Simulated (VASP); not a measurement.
Wanted: the native input for a VASP 6.6.1 run.

```yaml
Task: single point
Functional: PBE
Potentials_or_basis: VASP PAW PBE potentials, release 64 (Be, Te)
Cutoff: 600 eV
k_mesh: 5 × 5 × 2
Occupations: gaussian, width 0.2 eV
Spin: no spin polarisation
Dipole_correction: no
Further_INCAR_settings: ALGO = Normal; EDIFF = 1e-06; NBANDS = 20
```

The structure of Be5Te2 lies in POSCAR:

```
Be5Te2
1.0
    3.9247130493      0.0000000000      0.0000000000
   -1.9623565247      3.3989012033      0.0000000000
    0.0000000000      0.0000000000     11.0983427338
Be Te
5 2
Direct
    0.0000000000      0.0000000000      0.7831236941
    0.0000000000      0.0000000000      0.2168763059
    0.0000000000      0.0000000000      0.5950751899
    0.0000000000      0.0000000000      0.4049248101
    0.0000000000      0.0000000000      0.0000000000
    0.3333333333      0.6666666667      0.8615439070
    0.6666666667      0.3333333333      0.1384560930
```

The cell was generated, and may not be a known phase.

One way to write it, as run:

INCAR

```
ALGO = Normal ; EDIFF = 1E-6
ENCUT = 600 ; GGA = PE
GGA_COMPAT = F ; ISIF = 2
ISMEAR = 0 ; LASPH = T
LCHARG = F ; LREAL = F
LWAVE = F ; NBANDS = 20
NELM = 120 ; PREC = Accurate
SIGMA = 0.2
```

KPOINTS

```
k-points
0
Gamma
  5 5 2
```

Potentials or basis: VASP PAW PBE potentials, release 64 (Be, Te).

Command:

```sh
$ cat potpaw_PBE.64/Be/POTCAR potpaw_PBE.64/Te/POTCAR > POTCAR
$ mpirun -np 1 vasp_std > vasp.out
```

Results of the run:

```yaml
Pressure: 0.3 GPa
Largest_force: 0.034 eV/Å
Band_gap_on_the_k_mesh: zero (bands 11 and 12 overlap by 0.47 eV)
```

Caveat: the k points lie up to 0.37 Å⁻¹ apart; semilocal functionals underestimate gaps, and a narrow one can read as zero; spin-orbit coupling is left out, which moves the levels of the heavy elements.

It took 38 s on 1 thread of Intel(R) Xeon(R) Processor (Emerald Rapids), with other jobs on the host, peak memory 0.29 GiB.
